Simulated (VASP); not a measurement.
The system is TaSnO.

```
Ta Sn O
1.0
     3.65205    0.00000    0.00000
     0.00000    3.65205    0.00000
     0.00000    0.00000    4.35747
Ta Sn O
1 1 1
Direct
  0.00000 0.00000 0.00000
  0.50000 0.50000 0.00000
  0.50000 0.50000 0.50000
```

The cell was generated, and may not be a known phase.

* Program: VASP 6.6.1
* Task: relaxation of cell and atoms
* Functional: PBE
* Potentials or basis: VASP PAW PBE potentials, release 64 (Ta_pv, Sn_d, O)
* Cutoff: 600 eV
* k mesh: 5 × 5 × 5
* Occupations: gaussian, width 0.2 eV
* Spin: no spin polarisation

At the start: pressure 18.1 GPa; volume 19.37 Å³/atom.

**Question.** Where does the relaxation end?

**Answer.** Over 5 steps the energy falls by 243.6 meV/atom and the volume is 21.93 Å³/atom (+13.2 %); space group P4/mmm (No. 123, to 0.1 Å) before and after.

Step by step:
| step | energy change (eV) | largest force (eV/Å) | pressure (GPa) | volume (Å³) |
| --- | --- | --- | --- | --- |
| 1 | 0.0000 | 0.0000 | 18.10 | 58.12 |
| 2 | -0.2834 | 0.0000 | -10.31 | 78.01 |
| 3 | -0.6706 | 0.0000 | -2.37 | 67.92 |
| 4 | -0.6708 | 0.0000 | -2.11 | 67.72 |
| 5 | -0.7307 | 0.0000 | 0.42 | 65.80 |

Final structure:
```yaml
crystal:
  lattice:
    - [3.96323, 0.00000, 0.00000]
    - [0.00000, 3.96323, 0.00000]
    - [0.00000, 0.00000, 4.18889]
  atoms:
    - { symbol: Ta, position: [0.00000, 0.00000, 0.00000] }
    - { symbol: Sn, position: [0.50000, 0.50000, 0.00000] }
    - { symbol: O, position: [0.50000, 0.50000, 0.50000] }
```

The PBE cell relaxation behind this (3 atoms in its input) needed 1.8 min of wall time on one MPI rank of Intel Xeon 8481C. Command: `mpirun -np 1 vasp_std > vasp.out`. The host was shared, so the time is rough.
